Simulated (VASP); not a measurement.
## Ir: single point with PBEsol

The system is Ir, a slab with vacuum.

```xyz
5
Lattice="2.7084 0.0000 0.0000 -1.3542 2.3455 0.0000 0.0000 0.0000 15.8455" Properties=species:S:1:pos:R:3 pbc="T T T"
Ir    1.3542    0.7818    3.5000
Ir    0.0000    1.5637    5.7114
Ir    0.0000    0.0000    7.9228
Ir    1.3542    0.7818   10.1342
Ir    0.0000    1.5637   12.3455
```

```
Program             : VASP 6.6.1
Task                : single point
Functional          : PBEsol
Potentials or basis : VASP PAW PBE potentials, release 64 (Ir)
Cutoff              : 520 eV
k mesh              : 15 × 15 × 1
Occupations         : gaussian, width 0.1 eV
Spin                : no spin polarisation
```

```yaml
Largest_force: 0.484 eV/Å
Band_gap_on_the_k_mesh: zero (an odd number of electrons rules out a gap without spin polarisation)
```

Forces in eV/Å, atoms in the order of the input:
```
Ir   0.000  0.000  0.484
Ir   0.000  0.000 -0.389
Ir   0.000  0.000  0.000
Ir   0.000  0.000  0.389
Ir   0.000  0.000 -0.484
```

Levels at points of the mesh, in eV from the Fermi level:
```
           k point  band 19  band 20  band 21  band 22  band 23  band 24  band 25  band 26
(0.00, 0.00, 0.00)    -2.66    -1.20    -1.20    -1.05    -1.05    -0.54    -0.45    -0.45
```

It took 2.1 min on 1 thread of Intel(R) Xeon(R) Platinum 8259CL CPU @ 2.50GHz (Skylake/Cascade Lake) (shared host), peak memory 0.23 GiB.

Caveat: the PAW data sets were made with another functional, which shifts forces and pressure a little; spin-orbit coupling is left out, which moves the levels of the heavy elements.
